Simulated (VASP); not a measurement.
# PtS2 (v_r1.b) in VASP: single point with PBEsol+D4

Aim: the single point of PtS2 (v_r1.b) with PBEsol+D4.

All numbers are computed with VASP 6.6.1; they aren't measurements. Logs are shortened: lines on timing, memory, paths and dates and some standing lists are left out, and cuts for length are marked.

### Step 1. The cell of the first run

The cell holds a slab with vacuum, 3 atoms: a = 3.490 Å, b = 3.490 Å, c = 24.280 Å, α = 90.00°, β = 90.00°, γ = 120.00°.

### Step 2. Single point, PBEsol+D4

INCAR

```
PREC = Accurate
ENCUT = 400
EDIFF = 1E-6
ISMEAR = 0
SIGMA = 0.04
LREAL = False
LASPH = True
NELM = 120
ALGO = Normal
ISIF = 2
LWAVE = False
LCHARG = False
LDIPOL = True
IDIPOL = 3
DIPOL = 0.5 0.5 0.631
GGA = PS
IVDW = 13
NBANDS = 18
GGA_COMPAT = False
NELMDL = -8
```

KPOINTS

```
regular mesh
0
Gamma
  12 12 1
```

POSCAR

```
PtS2
1.0
    3.4897871160      0.0000000000      0.0000000000
   -1.7448935580      3.0222442963      0.0000000000
    0.0000000000      0.0000000000     24.2800000000
S Pt
2 1
Direct
    0.3333333333      0.6666666667      0.5800588719
    0.6666666667      0.3333333333      0.6823065453
    0.0000000000      0.0000000000      0.6308071595
```

Potentials or basis: VASP PAW PBE potentials, release 64 (S, Pt).

On the command line:

```bash
cat potpaw_PBE.64/S/POTCAR potpaw_PBE.64/Pt/POTCAR > POTCAR
mpirun -np 1 vasp_std > vasp.out
```

OUTCAR:

```text
PREC = Accurate
   ENCUT = 400
   EDIFF = 1E-6
   ISMEAR = 0
   LREAL = False
   LASPH = True
   NELM = 120
   ISIF = 2
   GGA = PS
   IVDW = 13
   NELMDL = -8

 ion  position               nearest neighbor table
   1  0.333  0.667  0.580-   3 2.36   3 2.36   3 2.36
   2  0.667  0.333  0.682-   3 2.37   3 2.37   3 2.37
   3  0.000  0.000  0.631-   1 2.36   1 2.36   1 2.36   2 2.37   2 2.37   2 2.37

  LATTYP: Found a hexagonal cell.
 ALAT       =     3.4897871160
 C/A-ratio  =     6.9574444495

  Lattice vectors:

 A1 = (   3.4897871160,   0.0000000000,   0.0000000000)
 A2 = (  -1.7448935580,   3.0222442963,   0.0000000000)
 A3 = (   0.0000000000,   0.0000000000,  24.2800000000)

Analysis of symmetry for initial positions (statically):
=====================================================================
 Subroutine PRICEL returns:
 Original cell was already a primitive cell.

 Routine SETGRP: Setting up the symmetry group for a
 hexagonal supercell.

 Subroutine GETGRP returns: Found  6 space group operations
 (whereof  6 operations were pure point group operations)
 out of a pool of 24 trial point group operations.

The static configuration has the point symmetry C_3v.

Analysis of symmetry for dynamics (positions and initial velocities):
=====================================================================
 Subroutine PRICEL returns:
 Original cell was already a primitive cell.

 Routine SETGRP: Setting up the symmetry group for a
 hexagonal supercell.

 Subroutine GETGRP returns: Found  6 space group operations
 (whereof  6 operations were pure point group operations)
 out of a pool of 24 trial point group operations.

The dynamic configuration has the point symmetry C_3v.

 Subroutine INISYM returns: Found  6 space group operations
 (whereof  6 operations are pure point group operations),
 and found     1 'primitive' translations

----------------------------------------------------------------------------------------

                                     Primitive cell

  volume of cell :     256.0809

  direct lattice vectors                    reciprocal lattice vectors
     3.489787116  0.000000000  0.000000000     0.286550430  0.165439968  0.000000000
    -1.744893558  3.022244296  0.000000000     0.000000000  0.330879936  0.000000000
     0.000000000  0.000000000 24.280000000     0.000000000  0.000000000  0.041186161

  length of vectors
     3.489787116  3.489787116 24.280000000     0.330879936  0.330879936  0.041186161

  position of ions in fractional coordinates (direct lattice)
     0.333333333  0.666666667  0.580058872
     0.666666667  0.333333333  0.682306545
     0.000000000  0.000000000  0.630807160

  ion indices of the primitive-cell ions
   primitive index   ion index
                 1           1
                 2           2
                 3           3

----------------------------------------------------------------------------------------

 KPOINTS: regular mesh

Automatic generation of k-mesh.
 Grid dimensions read from file:
 generate k-points for:   12   12    1

 Generating k-lattice:

  Cartesian coordinates                     Fractional coordinates (reciprocal lattice)
     0.023879203  0.013786664  0.000000000     0.083333333  0.000000000  0.000000000
     0.000000000  0.027573328  0.000000000     0.000000000  0.083333333  0.000000000
     0.000000000  0.000000000  0.041186161     0.000000000  0.000000000  1.000000000

  Length of vectors
     0.027573328  0.027573328  0.041186161

  Shift w.r.t. Gamma in fractional coordinates (k-lattice)
     0.000000000  0.000000000  0.000000000

 Subroutine IBZKPT returns following result:
 ===========================================

 Found     19 irreducible k-points:

 Following reciprocal coordinates:
            Coordinates               Weight
  0.000000  0.000000  0.000000      1.000000
  0.083333 -0.000000  0.000000      6.000000
  0.166667 -0.000000  0.000000      6.000000
  0.250000 -0.000000  0.000000      6.000000
  0.333333 -0.000000  0.000000      6.000000
  0.416667 -0.000000  0.000000      6.000000
[... 11 lines left out ...]
  0.333333  0.250000  0.000000     12.000000
  0.333333  0.333333  0.000000      2.000000
   k-points           NKPTS =     19   k-points in BZ     NKDIM =     19   number of bands    NBANDS=     18
   number of dos      NEDOS =    301   number of ions     NIONS =      3
   total plane-waves  NPLWV =  92160
   dimension x,y,z NGX =    24 NGY =   24 NGZ =  160
   dimension x,y,z NGXF=    48 NGYF=   48 NGZF=  320
   ions per type =               2   1
   NGX,Y,Z   is equivalent  to a cutoff of  11.43, 11.43, 10.96 a.u.
   NGXF,Y,Z  is equivalent  to a cutoff of  22.87, 22.87, 21.91 a.u.
 SYSTEM =  unknown system
   PREC   = accura    normal or accurate (medium, high low for compatibility)
   ISTART =      0    job   : 0-new  1-cont  2-samecut
   ICHARG =      2    charge: 1-file 2-atom 10-const
   ISPIN  =      1    spin polarized calculation?
   LNONCOLLINEAR =      F non collinear calculations
   LSORBIT =      F    spin-orbit coupling
   LASPH  =      T    aspherical Exc in radial PAW
   ENCUT  =  400.0 eV  29.40 Ry    5.42 a.u.   5.69  5.69 39.59*2*pi/ulx,y,z
   NELM   =    120;   NELMIN=  2; NELMDL= -8     # of ELM steps
   EDIFF  = 0.1E-05   stopping-criterion for ELM
   LREAL  =      F    real-space projection
   EDIFFG = 0.1E-04   stopping-criterion for IOM
   NSW    =      0    number of steps for IOM
   IBRION =     -1    ionic relax: 0-MD 1-quasi-New 2-CG
   NFREE  =      0    steps in history (QN), initial steepest desc. (CG)
   ISIF   =      2    stress and relaxation
   ISYM   =      2    0-nonsym 1-usesym 2-fastsym
   POTIM  = 0.5000    time-step for ionic-motion
   TEBEG  =    0.0;   TEEND  =   0.0 temperature during run
   PSTRESS=    0.0 pullay stress
   NELECT =      22.0000    total number of electrons
   NUPDOWN=      -1.0000    fix difference up-down
   EMIN   =  10.00;   EMAX   =-10.00  energy-range for DOS
   EFERMI =   0.00;   METHOD = LEGACY
   ISMEAR =     0;   SIGMA  =   0.04  broadening in eV -4-tet -1-fermi 0-gaus
   EFERMI_NEDOS =   21; number of points for ismear=-14 and -15
   IALGO  =     38    algorithm
   IMIX   =      4    mixing-type and parameters
     AMIX     =   0.40;   BMIX     =  1.00
     AMIX_MAG =   1.60;   BMIX_MAG =  1.00
  volume/ion in A,a.u.               =      85.36       576.04
  Fermi-wavevector in a.u.,A,eV,Ry     =   0.722365  1.365072  7.099671  0.521811
  Thomas-Fermi vector in A             =   1.812309
   LORBIT       =      0    0 simple, 1 ext, 2 COOP (PROOUT), +10 PAW based schemes
   GGA     = PS    functional components
   LHFCALC =     F    Hartree Fock is set to
   AEXX    =    0.0000 exact exchange contribution
   IVDW    =    13    specifies the selected vdW correction
   LEPSILON=     F    determine dielectric tensor
   LRPA    =     F    only Hartree local field effects (RPA)
 non-spin polarized calculation
 Gauss-broadening in eV      SIGMA  =   0.04
  energy-cutoff  :      400.00
  volume of cell :      256.08
 maximum number of plane-waves:      4673
 NGX is ok and might be reduce to    24
   NGX = 11   NGY = 11   NGZ = 79

 dipolmoment           0.000000      0.000000     -0.000029 electrons x Angstroem

 number of electron      21.9999996 magnetization

 dipolmoment           0.000000      0.000000      0.000109 electrons x Angstroem

 Free energy of the ion-electron system (eV)
  ---------------------------------------------------
  ext. energy  EPLUGINS =         0.00000000
  ---------------------------------------------------
  free energy    TOTEN  =       -16.92628454 eV

  energy without entropy =      -16.92628454  energy(sigma->0) =      -16.92628454

 E-fermi :  -3.4898     XC(G=0):  -2.8106

 val. band max:       -3.7255967882   @ k =   0.0833   0.0833   0.0000
 cond. band min:      -1.8733012046   @ k =   0.2500  -0.0000   0.0000
 fundamental gap:      1.8522955836
 Fermi energy:        -3.4898121260

 k-point     1 :       0.0000    0.0000    0.0000
  band No.  band energies     occupation
      1     -18.0327      2.00000
      2     -15.6832      2.00000
      3      -9.5062      2.00000
      4      -9.5062      2.00000
      5      -9.2720      2.00000
      6      -6.7707      2.00000
[... 10 lines left out ...]
     17       2.6111      0.00000
     18       3.3240      0.00000

 k-point     2 :       0.0833   -0.0000    0.0000
  band No.  band energies     occupation
      1     -17.9386      2.00000
      2     -15.7022      2.00000
      3      -9.5068      2.00000
      4      -9.4492      2.00000
      5      -9.1854      2.00000
      6      -6.9105      2.00000
[... 10 lines left out ...]
     17       2.8221      0.00000
     18       3.4543      0.00000

 k-point     3 :       0.1667   -0.0000    0.0000
  band No.  band energies     occupation
      1     -17.6674      2.00000
      2     -15.7545      2.00000
      3      -9.4859      2.00000
      4      -9.2985      2.00000
      5      -8.9365      2.00000
      6      -7.3704      2.00000
[... 10 lines left out ...]
     17       3.2810      0.00000
     18       3.6465      0.00000

 k-point     4 :       0.2500   -0.0000    0.0000
  band No.  band energies     occupation
      1     -17.2569      2.00000
      2     -15.8247      2.00000
      3      -9.4319      2.00000
      4      -9.1181      2.00000
      5      -8.6155      2.00000
      6      -8.0247      2.00000
[... 270 lines left out ...]
      4      -9.1395      2.00000
      5      -8.4686      2.00000
      6      -7.6574      2.00000
[... 10 lines left out ...]
     17       5.6923      0.00000
     18       5.8020      0.00000

 k-point    18 :       0.3333    0.2500    0.0000
  band No.  band energies     occupation
      1     -16.0441      2.00000
      2     -15.9273      2.00000
      3      -9.7124      2.00000
      4      -9.1619      2.00000
      5      -8.6343      2.00000
      6      -7.4448      2.00000
[... 10 lines left out ...]
     17       5.8088      0.00000
     18       6.2366      0.00000

 k-point    19 :       0.3333    0.3333    0.0000
  band No.  band energies     occupation
      1     -15.9732      2.00000
      2     -15.9204      2.00000
      3      -9.3265      2.00000
      4      -9.1992      2.00000
      5      -9.1709      2.00000
      6      -7.3425      2.00000
[... 10 lines left out ...]
     17       5.7901      0.00000
     18       5.9776      0.00000

------------------------ aborting loop because EDIFF is reached ----------------------------------------

 vacuum level on the upper side and lower side of the slab       (xc-potential included)        -0.128        -0.129

  DFT-D4 for vdW energy calculation

  Edisp (eV):   -0.45873

  FORCE on cell =-STRESS in cart. coord.  units (eV):
  Direction    XX          YY          ZZ          XY          YZ          ZX
  --------------------------------------------------------------------------------------
  -------------------------------------------------------------------------------------
  Total       0.50603     0.50603    -0.04308    -0.00000     0.00000     0.00000
  in kB       3.16599     3.16599    -0.26954    -0.00000     0.00000     0.00000
  external pressure =        2.02 kB  Pullay stress =        0.00 kB

 VOLUME and BASIS-vectors are now :
 -----------------------------------------------------------------------------
  energy-cutoff  :      400.00
  volume of cell :      256.08
      direct lattice vectors                 reciprocal lattice vectors
     3.489787116  0.000000000  0.000000000     0.286550430  0.165439968  0.000000000
    -1.744893558  3.022244296  0.000000000     0.000000000  0.330879936  0.000000000
     0.000000000  0.000000000 24.280000000     0.000000000  0.000000000  0.041186161

 POSITION                                       TOTAL-FORCE (eV/Angst)
 -----------------------------------------------------------------------------------
     -0.00000      2.01483     14.08383        -0.000000      0.000000     -0.067497
      1.74489      1.00741     16.56640         0.000000     -0.000000     -0.105443
      0.00000      0.00000     15.31600        -0.000000     -0.000000      0.172941
 -----------------------------------------------------------------------------------
    total drift:                                0.000000     -0.000000     -0.000702

  FREE ENERGIE OF THE ION-ELECTRON SYSTEM (eV)
  ---------------------------------------------------
  free  energy   TOTEN  =       -17.3850136438 eV

  energy  without entropy=      -17.3850136438  energy(sigma->0) =      -17.38501364

 vacuum level on the upper side and lower side of the slab         2.498         2.497
```

Run time: 31 s. Hardware: 1 thread of Intel Xeon 6975P-C (Granite Rapids), shared host; peak memory 0.29 GiB.

Results:

```
Free energy                : -17.3850 eV
Largest force              : 0.173 eV/Å
Band gap on the k mesh     : 1.85 eV, indirect (least direct gap 2.02 eV)
Dispersion energy per atom : -0.153 eV
```

Forces on the atoms (eV/Å):
```
S    0.000  0.000 -0.067
S    0.000  0.000 -0.105
Pt   0.000  0.000  0.173
```

Levels at points of the mesh, in eV from the valence-band top:
| k point | band 7 | band 8 | band 9 | band 10 | band 11 | band 12 | band 13 | band 14 | band 15 | band 16 |
| --- | --- | --- | --- | --- | --- | --- | --- | --- | --- | --- |
| (0.00, 0.00, 0.00) | -3.05 | -0.89 | -0.79 | -0.20 | -0.20 | 3.38 | 3.38 | 5.52 | 5.73 | 6.21 |
| (0.50, 0.00, 0.00) | -2.23 | -2.21 | -2.00 | -1.73 | -1.54 | 3.04 | 3.13 | 5.54 | 6.64 | 8.43 |

Caveat: the PAW data sets were made with another functional, which shifts forces and pressure a little; spin-orbit coupling is left out, which moves the levels of the heavy elements.
